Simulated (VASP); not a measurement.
# Sr4HO4 (a cell with a defect) in VASP: single point with PBE

Aim: the single point of Sr4HO4 (a cell with a defect) with PBE.

All numbers are computed with VASP 6.6.1; they aren't measurements. Logs are shortened: lines on timing, memory, paths and dates and some standing lists are left out, and cuts for length are marked.

## Step 1: The cell of the first run

The cell holds a defect, 9 atoms: a = 7.259 Å, b = 7.259 Å, c = 3.629 Å, α = 60.00°, β = 60.00°, γ = 60.00°.

## Step 2: Single point, PBE

Contents of INCAR:

```
SYSTEM = Sr4HO4
PREC = Accurate ; ENCUT = 520
EDIFF = 1E-6 ; ISMEAR = 0
SIGMA = 0.05 ; LREAL = .False.
LASPH = .True. ; NELM = 120
ALGO = Normal ; ISIF = 2
LWAVE = .False. ; LCHARG = .False.
GGA = PE ; NBANDS = 42
GGA_COMPAT = .False.
```

Contents of KPOINTS:

```
regular mesh
0
Gamma
  2 2 4
  0 0 0
```

Contents of POSCAR:

```
Sr4HO4
1.0
    0.0000000000      5.1326000000      5.1326000000
    5.1326000000      0.0000000000      5.1326000000
    2.5663000000      2.5663000000      0.0000000000
Sr O H
4 4 1
Direct
    0.2500000000      0.2500000000      0.5000000000
    0.2500000000      0.7500000000      0.5000000000
    0.7500000000      0.2500000000      0.5000000000
    0.7500000000      0.7500000000      0.5000000000
    0.0000000000      0.0000000000      0.0000000000
    0.0000000000      0.5000000000      0.0000000000
    0.5000000000      0.0000000000      0.0000000000
    0.5000000000      0.5000000000      0.0000000000
    0.1221002026      0.1221002026      0.2557995947
```

Potentials or basis: VASP PAW PBE potentials, release 64 (Sr_sv, O, H).

On the command line:

```bash
$ cat potpaw_PBE.64/Sr_sv/POTCAR potpaw_PBE.64/O/POTCAR potpaw_PBE.64/H/POTCAR > POTCAR
$ mpirun -np 1 vasp_std > vasp.out
```

OUTCAR:

```text
SYSTEM = Sr4HO4
   PREC = Accurate
   ENCUT = 520
   EDIFF = 1E-6
   ISMEAR = 0
   LREAL = .False.
   LASPH = .True.
   NELM = 120
   ISIF = 2
   GGA = PE

 ion  position               nearest neighbor table
   1  0.250  0.250  0.500-   9 2.24   9 2.24   6 2.57   7 2.57   5 2.57   6 2.57   7 2.57   8 2.57
                             3 3.63   2 3.63   3 3.63   2 3.63   2 3.63   2 3.63   4 3.63   3 3.63
   2  0.250  0.750  0.500-   9 2.21   6 2.57   8 2.57   5 2.57   5 2.57   7 2.57   8 2.57   4 3.63
                             1 3.63   4 3.63   1 3.63   1 3.63   1 3.63   3 3.63   4 3.63   3 3.63
   3  0.750  0.250  0.500-   9 2.21   7 2.57   8 2.57   5 2.57   5 2.57   6 2.57   8 2.57   4 3.63
                             1 3.63   4 3.63   1 3.63   4 3.63   2 3.63   4 3.63   1 3.63   1 3.63
   4  0.750  0.750  0.500-   6 2.57   7 2.57   8 2.57   5 2.57   6 2.57   7 2.57   3 3.63   3 3.63
                             2 3.63   2 3.63   3 3.63   1 3.63   3 3.63   2 3.63   1 3.63   2 3.63
   5  0.000  0.000  0.000-   2 2.57   3 2.57   4 2.57   1 2.57   2 2.57   3 2.57
   6  0.000  0.500  0.000-   1 2.57   3 2.57   4 2.57   1 2.57   2 2.57   4 2.57
   7  0.500  0.000  0.000-   1 2.57   2 2.57   4 2.57   1 2.57   3 2.57   4 2.57
   8  0.500  0.500  0.000-   1 2.57   2 2.57   3 2.57   2 2.57   3 2.57   4 2.57
   9  0.122  0.122  0.256-   2 2.21   3 2.21   1 2.24   1 2.24

  LATTYP: Found a base centered orthorhombic cell.
 ALAT       =     7.2585925302
 B/A-ratio  =     1.4142135624
 C/A-ratio  =     0.5000000000

  Lattice vectors:

 A1 = (  -2.5663000000,   2.5663000000,  -5.1326000000)
 A2 = (  -2.5663000000,   2.5663000000,   5.1326000000)
 A3 = (   2.5663000000,   2.5663000000,   0.0000000000)

Analysis of symmetry for initial positions (statically):
=====================================================================
 Subroutine PRICEL returns:
 Original cell was already a primitive cell.

 Routine SETGRP: Setting up the symmetry group for a
 base centered orthorhombic supercell.

 Subroutine GETGRP returns: Found  4 space group operations
 (whereof  4 operations were pure point group operations)
 out of a pool of  8 trial point group operations.

The static configuration has the point symmetry C_2v.

Analysis of symmetry for dynamics (positions and initial velocities):
=====================================================================
 Subroutine PRICEL returns:
 Original cell was already a primitive cell.

 Routine SETGRP: Setting up the symmetry group for a
 base centered orthorhombic supercell.

 Subroutine GETGRP returns: Found  4 space group operations
 (whereof  4 operations were pure point group operations)
 out of a pool of  8 trial point group operations.

The dynamic configuration has the point symmetry C_2v.

 Subroutine INISYM returns: Found  4 space group operations
 (whereof  4 operations are pure point group operations),
 and found     1 'primitive' translations

----------------------------------------------------------------------------------------

                                     Primitive cell

  volume of cell :     135.2111

  direct lattice vectors                    reciprocal lattice vectors
     0.000000000  5.132600000  5.132600000    -0.097416514  0.097416514  0.097416514
     5.132600000  0.000000000  5.132600000     0.097416514 -0.097416514  0.097416514
     2.566300000  2.566300000  0.000000000     0.194833028  0.194833028 -0.194833028

  length of vectors
     7.258592530  7.258592530  3.629296265     0.168730352  0.168730352  0.337460704

  position of ions in fractional coordinates (direct lattice)
     0.250000000  0.250000000  0.500000000
     0.250000000  0.750000000  0.500000000
     0.750000000  0.250000000  0.500000000
     0.750000000  0.750000000  0.500000000
     0.000000000  0.000000000  0.000000000
     0.000000000  0.500000000  0.000000000
     0.500000000  0.000000000  0.000000000
     0.500000000  0.500000000  0.000000000
     0.122100203  0.122100203  0.255799595

  ion indices of the primitive-cell ions
   primitive index   ion index
                 1           1
                 2           2
                 3           3
                 4           4
                 5           5
                 6           6
                 7           7
                 8           8
                 9           9

----------------------------------------------------------------------------------------

 KPOINTS: regular mesh

Automatic generation of k-mesh.
 Grid dimensions read from file:
 generate k-points for:    2    2    4

 Generating k-lattice:

  Cartesian coordinates                     Fractional coordinates (reciprocal lattice)
    -0.048708257  0.048708257  0.048708257     0.500000000  0.000000000  0.000000000
     0.048708257 -0.048708257  0.048708257     0.000000000  0.500000000  0.000000000
     0.048708257  0.048708257 -0.048708257     0.000000000  0.000000000  0.250000000

  Length of vectors
     0.084365176  0.084365176  0.084365176

  Shift w.r.t. Gamma in fractional coordinates (k-lattice)
     0.000000000  0.000000000  0.000000000

 Subroutine IBZKPT returns following result:
 ===========================================

 Found      8 irreducible k-points:

 Following reciprocal coordinates:
            Coordinates               Weight
  0.000000  0.000000  0.000000      1.000000
  0.500000  0.000000  0.000000      2.000000
  0.500000  0.500000  0.000000      1.000000
  0.000000  0.000000  0.250000      4.000000
  0.500000  0.000000  0.250000      4.000000
  0.000000  0.000000  0.500000      1.000000
  0.500000  0.000000  0.500000      2.000000
  0.500000  0.500000  0.500000      1.000000
   k-points           NKPTS =      8   k-points in BZ     NKDIM =      8   number of bands    NBANDS=     42
   number of dos      NEDOS =    301   number of ions     NIONS =      9
   total plane-waves  NPLWV =  81648
   dimension x,y,z NGX =    54 NGY =   54 NGZ =   28
   dimension x,y,z NGXF=   108 NGYF=  108 NGZF=   56
   ions per type =               4   4   1
   NGX,Y,Z   is equivalent  to a cutoff of  12.37, 12.37, 12.83 a.u.
   NGXF,Y,Z  is equivalent  to a cutoff of  24.74, 24.74, 25.65 a.u.
 SYSTEM =  Sr4HO4
   PREC   = accura    normal or accurate (medium, high low for compatibility)
   ISTART =      0    job   : 0-new  1-cont  2-samecut
   ICHARG =      2    charge: 1-file 2-atom 10-const
   ISPIN  =      1    spin polarized calculation?
   LNONCOLLINEAR =      F non collinear calculations
   LSORBIT =      F    spin-orbit coupling
   LASPH  =      T    aspherical Exc in radial PAW
   ENCUT  =  520.0 eV  38.22 Ry    6.18 a.u.  13.50 13.50  6.75*2*pi/ulx,y,z
   NELM   =    120;   NELMIN=  2; NELMDL= -5     # of ELM steps
   EDIFF  = 0.1E-05   stopping-criterion for ELM
   LREAL  =      F    real-space projection
   EDIFFG = 0.1E-04   stopping-criterion for IOM
   NSW    =      0    number of steps for IOM
   IBRION =     -1    ionic relax: 0-MD 1-quasi-New 2-CG
   NFREE  =      0    steps in history (QN), initial steepest desc. (CG)
   ISIF   =      2    stress and relaxation
   ISYM   =      2    0-nonsym 1-usesym 2-fastsym
   POTIM  = 0.5000    time-step for ionic-motion
   TEBEG  =    0.0;   TEEND  =   0.0 temperature during run
   PSTRESS=    0.0 pullay stress
   NELECT =      65.0000    total number of electrons
   NUPDOWN=      -1.0000    fix difference up-down
   EMIN   =  10.00;   EMAX   =-10.00  energy-range for DOS
   EFERMI =   0.00;   METHOD = LEGACY
   ISMEAR =     0;   SIGMA  =   0.05  broadening in eV -4-tet -1-fermi 0-gaus
   EFERMI_NEDOS =   21; number of points for ismear=-14 and -15
   IALGO  =     38    algorithm
   IMIX   =      4    mixing-type and parameters
     AMIX     =   0.40;   BMIX     =  1.00
     AMIX_MAG =   1.60;   BMIX_MAG =  1.00
  volume/ion in A,a.u.               =      15.02       101.38
  Fermi-wavevector in a.u.,A,eV,Ry     =   1.282454  2.423487 22.377349  1.644689
  Thomas-Fermi vector in A             =   2.414765
   LORBIT       =      0    0 simple, 1 ext, 2 COOP (PROOUT), +10 PAW based schemes
   GGA     = PE    functional components
   LHFCALC =     F    Hartree Fock is set to
   AEXX    =    0.0000 exact exchange contribution
   IVDW    =     0    specifies the selected vdW correction
   LEPSILON=     F    determine dielectric tensor
   LRPA    =     F    only Hartree local field effects (RPA)
 non-spin polarized calculation
 Gauss-broadening in eV      SIGMA  =   0.05
  energy-cutoff  :      520.00
  volume of cell :      135.21
 maximum number of plane-waves:      3699
 NGX is ok and might be reduce to    54

 number of electron      65.0000013 magnetization

 Free energy of the ion-electron system (eV)
  ---------------------------------------------------
  ext. energy  EPLUGINS =         0.00000000
  ---------------------------------------------------
  free energy    TOTEN  =       -48.79004302 eV

  energy without entropy =      -48.77518516  energy(sigma->0) =      -48.78261409

 E-fermi :   3.0258     XC(G=0): -10.1971

 val. band max:        3.0196222709   @ k =   0.0000   0.0000   0.2500
 cond. band min:       3.0505615299   @ k =   0.5000   0.0000   0.5000
 fundamental gap:      0.0309392590
 Fermi energy:         3.0258072749

 k-point     1 :       0.0000    0.0000    0.0000
  band No.  band energies     occupation
      1     -30.6594      2.00000
      2     -30.4110      2.00000
      3     -30.3594      2.00000
      4     -30.1736      2.00000
      5     -15.0035      2.00000
      6     -14.9615      2.00000
[... 34 lines left out ...]
     41       9.5186      0.00000
     42      10.1743      0.00000
[... 274 lines left out ...]
      2     -30.3635      2.00000
      3     -30.3160      2.00000
      4     -30.1421      2.00000
      5     -14.6381      2.00000
      6     -14.6296      2.00000
[... 34 lines left out ...]
     41       9.8667      0.00000
     42      10.0626      0.00000

------------------------ aborting loop because EDIFF is reached ----------------------------------------

  FORCE on cell =-STRESS in cart. coord.  units (eV):
  Direction    XX          YY          ZZ          XY          YZ          ZX
  --------------------------------------------------------------------------------------
  -------------------------------------------------------------------------------------
  Total        6.1825194      6.1825194      5.4283812     -0.0256927      0.0000000      0.0000000
  in kB       73.2594763     73.2594763     64.3233510     -0.3044439      0.0000000      0.0000000
  external PRESSURE =      70.2807679 kB  Pullay stress =       0.0000000 kB

 VOLUME and BASIS-vectors are now :
 -----------------------------------------------------------------------------
  energy-cutoff  :      520.00
  volume of cell :      135.21
      direct lattice vectors                 reciprocal lattice vectors
     0.000000000  5.132600000  5.132600000    -0.097416514  0.097416514  0.097416514
     5.132600000  0.000000000  5.132600000     0.097416514 -0.097416514  0.097416514
     2.566300000  2.566300000  0.000000000     0.194833028  0.194833028 -0.194833028

 POSITION                                       TOTAL-FORCE (eV/Angst)
 -----------------------------------------------------------------------------------
      2.56630      2.56630      2.56630         0.000000      0.000000      0.290495
      5.13260      2.56630      5.13260        -0.385068      0.385068     -0.126967
      2.56630      5.13260      5.13260         0.385068     -0.385068     -0.126967
      5.13260      5.13260      7.69890         0.000000      0.000000     -0.226735
      0.00000      0.00000      0.00000         0.000000      0.000000     -0.328052
      2.56630      0.00000      2.56630         0.386862     -0.386862      0.171326
      0.00000      2.56630      2.56630        -0.386862      0.386862      0.171326
      2.56630      2.56630      5.13260         0.000000      0.000000      0.175323
      1.28315      1.28315      1.25338        -0.000000      0.000000      0.000251
 -----------------------------------------------------------------------------------
    total drift:                                0.000000      0.000000     -0.000012

  FREE ENERGIE OF THE ION-ELECTRON SYSTEM (eV)
  ---------------------------------------------------
  free  energy   TOTEN  =       -48.7900430237 eV

  energy  without entropy=      -48.7751851643  energy(sigma->0) =      -48.78261409
```

Run time: 90 s. Hardware: 1 thread of Intel Xeon 8481C, shared host; peak memory 0.29 GiB.

What came out:

```
Free energy            : -48.7900 eV
Pressure               : 7.0 GPa
Largest force          : 0.573 eV/Å
Band gap on the k mesh : zero (an odd number of electrons rules out a gap without spin polarisation)
```

Forces on the atoms (eV/Å):
```
Sr   0.000  0.000  0.290
Sr  -0.385  0.385 -0.127
Sr   0.385 -0.385 -0.127
Sr   0.000  0.000 -0.227
O    0.000  0.000 -0.328
O    0.387 -0.387  0.171
O   -0.387  0.387  0.171
O    0.000  0.000  0.175
H    0.000  0.000  0.000
```

Stress tensor (GPa, compression positive):
```
 7.33 -0.03  0.00
-0.03  7.33  0.00
 0.00  0.00  6.43
```

Levels at points of the mesh, in eV from the Fermi level:
```csv
k point,band 30,band 31,band 32,band 33,band 34,band 35,band 36,band 37
"(0.00, 0.00, 0.00)",-1.43,-1.43,-1.43,-0.63,2.30,3.89,4.84,4.85
"(0.50, 0.00, 0.00)",-2.04,-1.93,-1.84,-0.04,3.68,4.11,4.67,4.75
"(0.50, 0.50, 0.00)",-1.58,-1.55,-1.55,-0.27,3.04,3.60,4.64,4.83
"(0.00, 0.00, 0.50)",-1.53,-1.50,-1.49,-0.51,1.99,3.62,5.25,6.10
"(0.50, 0.00, 0.50)",-1.99,-1.97,-1.89,0.02,3.66,3.70,3.78,5.15
"(0.50, 0.50, 0.50)",-1.82,-1.80,-1.79,0.35,4.64,4.73,4.77,4.84
```

Caveat: the k points lie up to 0.53 Å⁻¹ apart, too coarse for converged energies and pressures of a metal; an odd number of electrons without spin polarisation forces a metal; a magnetic or distorted state may lie lower.

The gap in the log of VASP goes by the Fermi energy; the results here count the filled bands.